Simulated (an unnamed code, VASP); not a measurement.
**Ti3CuBr: VASP beside the unnamed code**

INCAR

```
SYSTEM = Ti3CuBr
PREC     = Accurate       ! precision mode
ENCUT    = 600            ! plane-wave cutoff, eV
EDIFF    = 1E-6           ! SCF threshold, eV
ISMEAR   = 0              ! smearing method
SIGMA    = 0.1            ! smearing width, eV
LREAL    = .False.        ! projectors in reciprocal space
LASPH    = .True.         ! aspherical terms in the spheres
NELM     = 150            ! most SCF steps
ALGO     = Normal         ! electronic algorithm
ISIF     = 3              ! what is computed and relaxed
LWAVE    = .False.        ! write WAVECAR
LCHARG   = .False.        ! write CHGCAR
ISPIN    = 2              ! spin polarisation
MAGMOM   = 1 1 1 1 0      ! initial moments
LORBIT   = 11             ! projections on sites
LMAXMIX  = 4              ! l up to which the mixer works
GGA      = PE             ! functional
IBRION   = 2              ! ionic algorithm
NSW      = 90             ! ionic steps
EDIFFG   = -0.04          ! ionic threshold
```

Contents of KPOINTS:

```
regular mesh
0
Gamma
  4 4 4
  0 0 0
```

Contents of POSCAR:

```
Ti3CuBr
1.0
    4.3993420700      0.0000000000      0.0000000000
    0.0000000000      4.3993420700      0.0000000000
    0.0000000000      0.0000000000      4.3993420700
Ti Cu Br
3 1 1
Direct
    0.0000000000      0.5000000000      0.5000000000
    0.5000000000      0.0000000000      0.5000000000
    0.5000000000      0.5000000000      0.0000000000
    0.0000000000      0.0000000000      0.0000000000
    0.5000000000      0.5000000000      0.5000000000
```

Input for the unnamed code:

```yaml
crystal:
  lattice:
    - [4.39934207, 0.0, 0.0]
    - [0.0, 4.39934207, 0.0]
    - [0.0, 0.0, 4.39934207]
  atoms:
    - { symbol: Ti, position: [0.0, 0.5, 0.5], spin: 1.0 }
    - { symbol: Ti, position: [0.5, 0.0, 0.5], spin: 1.0 }
    - { symbol: Ti, position: [0.5, 0.5, 0.0], spin: 1.0 }
    - { symbol: Cu, position: [0.0, 0.0, 0.0], spin: 1.0 }
    - { symbol: Br, position: [0.5, 0.5, 0.5] }
basis:
  ecutwfc: 420
kpoints:
  mp_grid: { grid: [4, 4, 4] }
hamiltonian:
  xc: pbe
scf:
  occupations: { method: gaussian, width: 0.1 }
  lower_state_search: "off"
output:
  forces: true
  stress: true
  eigenvalues: true
  populations: true
magnetization:
  spin_polarized: true
relax:
  adjacent_minimum: "off"
  f_tol: 0.04
  max_steps: 70
  cell: { stress_tol: 0.4 }
```

Change from the starting cell: species swapped into the Mn3IrN type (Pm-3m, No. 221).

Alike in both runs: task relaxation of cell and atoms; functional PBE; k mesh 4 × 4 × 4; occupations gaussian, width 0.1 eV; collinear spin.

```csv
,VASP,unnamed code
version,VASP 6.6.1,unnamed code
potentials or method,"VASP PAW PBE potentials, release 64 (Ti_sv, Cu, Br), cutoff 600 eV","scalar-relativistic, plane waves, PAW"
valence electrons in the cell,54,62
```

```csv
,VASP,unnamed code,unnamed code less VASP
"gap on the k mesh at the Fermi level, each at its own relaxed structure (eV)",none,none,-
net moment per atom (μB),0.17,0.16,-0.001
size of the moment on the site where the two differ most (μB),0.22,0.19,-0.032
relaxed volume (Å³/atom),19.93,19.84,-0.088
relaxed cell length with the largest relative difference (Å),4.636,4.629,-0.0069
```

Site moments also hang on the region over which each program counts them. A gap of «none» marks a metal or a gap that the smearing closes. VASP's potentials hold 54 valence electrons a cell and the unnamed code's 62, so a difference there can come from the potentials and not from the codes.

Noted on VASP's run: the volume moved by over 15 %.

Run times:

- unnamed code: 100 s of wall time on 1 thread of an Intel Xeon at 2.5 GHz (Skylake/Cascade Lake), started by `dft run input.yaml --threads 1 --pin off --max-ram 2560MiB --backend cpu --events-out ev --progress --plain --runs-dir out`.

Each run was timed once on a host shared with other jobs, which can slow it. The unnamed code's time covers its whole relaxation, of 6 steps. The unnamed code was a development build. These times show the scale of the cost.
